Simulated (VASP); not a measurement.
A run of VASP 6.6.1 is set up as follows.

INCAR

```
SYSTEM = N
ALGO = Normal
EDIFF = 1E-6
ENCUT = 520
ISIF = 2
ISMEAR = 0
ISYM = 0
LASPH = .True.
LCHARG = .True.
LELF = .True.
LREAL = .False.
LVHAR = .True.
LWAVE = .False.
NBANDS = 12
NELM = 80
PREC = Accurate
SIGMA = 0.005
```

Contents of KPOINTS:

```
k-points
0
Gamma
  1 1 1
  0 0 0
```

POSCAR

```
N
1.0
   15.0000000000      0.0000000000      0.0000000000
    0.0000000000     15.5000000000      0.0000000000
    0.0000000000      0.0000000000     16.0000000000
N
2
Direct
    0.5018453213      0.4990216764      0.4658943344
    0.4981546787      0.5009783236      0.5341056656
```

Potentials or basis: VASP PAW LDA potentials, release 64 (N).

The run is started by

```sh
$ cat potpaw_LDA.64/N/POTCAR > POTCAR
$ mpirun -np 1 vasp_gam > vasp.out
```

Problem. Estimate the gap between the frontier levels.

Solution. 8.21 eV.

Problem. What does it give for the largest force?

Solution. 1.541 eV/Å.

Forces on the atoms (eV/Å):
```
N    0.078 -0.043 -1.538
N   -0.078  0.043  1.538
```

Caveat: the standard files for N, O and F lose accuracy on very short bonds.

The LDA single point behind this (2 atoms in its input) took 2.7 min of wall time on one MPI rank of AMD EPYC 7R13 (Zen 3). The host was shared with other jobs, which can slow a run.
